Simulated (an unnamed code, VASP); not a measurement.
## BW16: VASP beside the unnamed code

```
W B
1.0
     6.32000    0.00000    0.00000
     0.00000    6.32000    0.00000
     0.00000    0.00000    6.32000
W B
16 1
Direct
  0.99954 0.99276 0.00419
  0.49953 0.99273 0.99894
  0.99953 0.49274 0.99894
  0.99953 0.99275 0.49704
  0.25173 0.24495 0.25062
  0.49954 0.49275 0.94729
  0.49953 0.99272 0.50229
  0.74732 0.24495 0.25061
  0.99953 0.49274 0.50229
  0.25171 0.74055 0.25061
  0.23942 0.23262 0.75061
  0.49954 0.49275 0.55395
  0.74734 0.74054 0.25061
  0.75965 0.23261 0.75061
  0.23940 0.75287 0.75061
  0.75967 0.75287 0.75061
  0.49953 0.49271 0.25062
```

Alike in both runs: functional PBEsol; k mesh 3 × 3 × 3; occupations gaussian, width 0.1 eV; no spin polarisation.

The unnamed code relaxed the structure, and its values are those at the end. VASP's run is a single point on that final structure, the one shown.

```csv
,VASP,unnamed code
version,VASP 6.6.1,unnamed code
potentials or method,"VASP PAW PBE potentials, release 64 (W_sv, B)","scalar-relativistic, plane waves, PAW"
plane-wave cutoff (eV),520,420
valence electrons in the cell,227,227
```

```tsv
	VASP	unnamed code	unnamed code less VASP
rms of the force components (eV/Å)	0.013	0.002	-0.0108
```

VASP's potentials were made for PBE, not for PBEsol, and the unnamed code warns of the same on its side.

Spin-orbit coupling is off throughout.

How long it took:

|  | VASP | unnamed code |
| --- | --- | --- |
| wall time | not given | 144 s |
| run on | 1 core | 4 threads |
| processor | AMD EPYC 9R45 (Zen 5) | Arm Neoverse V1 |
| launch command | `mpirun -np 1 vasp_std > vasp.out` | `dft run input.yaml --threads 4 --pin off --max-ram 10240MiB --backend cpu --events-out ev --progress --plain --runs-dir out` |

Each time is that of a single run on a shared host, so it is rough. The unnamed code's time covers its whole relaxation, of 9 steps. The unnamed code was a development build. These times show the scale of the cost.
